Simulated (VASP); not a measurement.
A run of VASP 6.6.1 is set up as follows.

The input INCAR:

```
SYSTEM = GaN
ALGO = Normal
EDIFF = 1E-6
ENCUT = 520
GGA = PE
ISIF = 2
ISMEAR = 0
LASPH = .TRUE.
LCHARG = .FALSE.
LREAL = .FALSE.
LWAVE = .FALSE.
NBANDS = 16
NELM = 80
PREC = Accurate
SIGMA = 0.05
```

The input KPOINTS:

```
k-points
0
G
  10 10 10
  0 0 0
```

File POSCAR:

```
GaN
1.0
    0.0000000000      2.2535006075      2.2535006075
    2.2535006075      0.0000000000      2.2535006075
    2.2535006075      2.2535006075      0.0000000000
Ga N
1 1
Direct
    0.0000000000      0.0000000000     -0.0941344474
    0.7500000000      0.7500000000      0.7500000000
```

Potentials or basis: VASP PAW PBE potentials, release 64 (Ga_d, N).

Command:

```bash
$ cat potpaw_PBE.64/Ga_d/POTCAR potpaw_PBE.64/N/POTCAR > POTCAR
$ mpirun -np 1 vasp_std > vasp.out
```

Problem. Predict the band gap on the k mesh.

Solution. 1.43 eV, direct.

Problem. Predict the largest force.

Solution. 4.919 eV/Å.

Problem. Estimate the pressure.

Solution. 14.3 GPa.

Stress tensor (GPa, compression positive):
```
11.63 11.11 15.41
11.11 11.63 15.41
15.41 15.41 19.61
```

Caveat: the cell differs from its parent crystal (atom 1 (Ga) moved by (-0.300, +0.000) A along [1 1 0] and z); forces of over 1 eV/Å act on the atoms, so gaps and moduli don't describe the material at rest.

The PBE single point behind this (2 atoms in its input) took 1.8 min of wall time on one MPI rank of Intel Xeon 8259CL. The host was shared with other jobs.
